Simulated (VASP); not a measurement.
Write the native input for VASP 6.6.1 that does the following.

* Task: single point
* Functional: r2SCAN
* Potentials or basis: VASP PAW PBE potentials, release 64 (Mo_sv, Se, Mn_pv, Ga_d)
* Cutoff: 520 eV
* k mesh: 5 × 5 × 5
* Occupations: methfessel-paxton, width 0.0229 eV
* Spin: no spin polarisation
* Dipole correction: no
* Further INCAR settings: ALGO = Normal; EDIFF = 1e-06; NBANDS = 84

The system is Mn4GaMo4Se4.

```
Mo Se Mn Ga
1.0
     0.00000    4.79336    4.79336
     4.79336    0.00000    4.79336
     4.79336    4.79336    0.00000
Mo Se Mn Ga
4 4 4 1
Direct
  0.40250 0.40250 0.40250
  0.79250 0.40250 0.40250
  0.40250 0.40250 0.79250
  0.40250 0.79250 0.40250
  0.63380 0.63380 0.63380
  0.09860 0.63380 0.63380
  0.63380 0.63380 0.09860
  0.63380 0.09860 0.63380
  0.13720 0.13720 0.13720
  0.58840 0.13720 0.13720
  0.13720 0.13720 0.58840
  0.13720 0.58840 0.13720
  0.00000 0.00000 0.00000
```

These files were run (other wordings do the same):

POSCAR

```
Mn4GaMo4Se4
1.0
    0.0000000000      4.7933630000      4.7933630000
    4.7933630000      0.0000000000      4.7933630000
    4.7933630000      4.7933630000      0.0000000000
Mo Se Mn Ga
4 4 4 1
Direct
    0.4025000000      0.4025000000      0.4025000000
    0.7925000000      0.4025000000      0.4025000000
    0.4025000000      0.4025000000      0.7925000000
    0.4025000000      0.7925000000      0.4025000000
    0.6338000000      0.6338000000      0.6338000000
    0.0986000000      0.6338000000      0.6338000000
    0.6338000000      0.6338000000      0.0986000000
    0.6338000000      0.0986000000      0.6338000000
    0.1372000000      0.1372000000      0.1372000000
    0.5884000000      0.1372000000      0.1372000000
    0.1372000000      0.1372000000      0.5884000000
    0.1372000000      0.5884000000      0.1372000000
    0.0000000000      0.0000000000      0.0000000000
```

INCAR.step1

```
SYSTEM = Mn4GaMo4Se4
PREC     = Accurate       ! precision mode
ENCUT    = 520            ! plane-wave cutoff, eV
ISMEAR   = 1              ! smearing method
SIGMA    = 0.0229         ! smearing width, eV
LREAL    = .False.        ! projectors in reciprocal space
LASPH    = .True.         ! aspherical terms in the spheres
NELM     = 80             ! most SCF steps
NBANDS   = 84             ! bands
GGA      = PE             ! functional
ALGO     = Normal         ! electronic algorithm
EDIFF    = 1E-4           ! SCF threshold, eV
LWAVE    = .True.         ! write WAVECAR
LCHARG   = .False.        ! write CHGCAR
```

INCAR.step2

```
SYSTEM = Mn4GaMo4Se4
PREC     = Accurate       ! precision mode
ENCUT    = 520            ! plane-wave cutoff, eV
EDIFF    = 1E-6           ! SCF threshold, eV
ISMEAR   = 1              ! smearing method
SIGMA    = 0.0229         ! smearing width, eV
LREAL    = .False.        ! projectors in reciprocal space
LASPH    = .True.         ! aspherical terms in the spheres
NELM     = 80             ! most SCF steps
ALGO     = Normal         ! electronic algorithm
ISIF     = 2              ! what is computed and relaxed
LWAVE    = .False.        ! write WAVECAR
LCHARG   = .True.         ! write CHGCAR
METAGGA  = R2SCAN         ! meta-GGA
LMIXTAU  = .True.       
LELF     = .True.         ! ELF
LVHAR    = .True.       
NBANDS   = 84             ! bands
ISTART   = 1
```

KPOINTS

```
Automatic mesh
0
Gamma
  5 5 5
  0 0 0
```

Potentials or basis: VASP PAW PBE potentials, release 64 (Mo_sv, Se, Mn_pv, Ga_d).

Command:

```sh
$ cat potpaw_PBE.64/Mo_sv/POTCAR potpaw_PBE.64/Se/POTCAR potpaw_PBE.64/Mn_pv/POTCAR potpaw_PBE.64/Ga_d/POTCAR > POTCAR
$ cp INCAR.step1 INCAR
$ mpirun -np 1 vasp_std > vasp.out
$ cp INCAR.step2 INCAR
$ mpirun -np 1 vasp_std > vasp.out
```

It gave:

| Property | Result |
| --- | --- |
| Pressure | 27.8 GPa |
| Largest force | 8.422 eV/Å |
| Band gap on the k mesh | zero (an odd number of electrons rules out a gap without spin polarisation) |

Caveat: the cell stands under pressure; the PAW data sets were made with another functional, which shifts forces and pressure a little; the run has no spin polarisation.

Run time: 34 min on 1 thread of Intel(R) Xeon(R) Platinum 8375C CPU @ 2.90GHz (Ice Lake), on a shared host, peak memory 0.46 GiB.
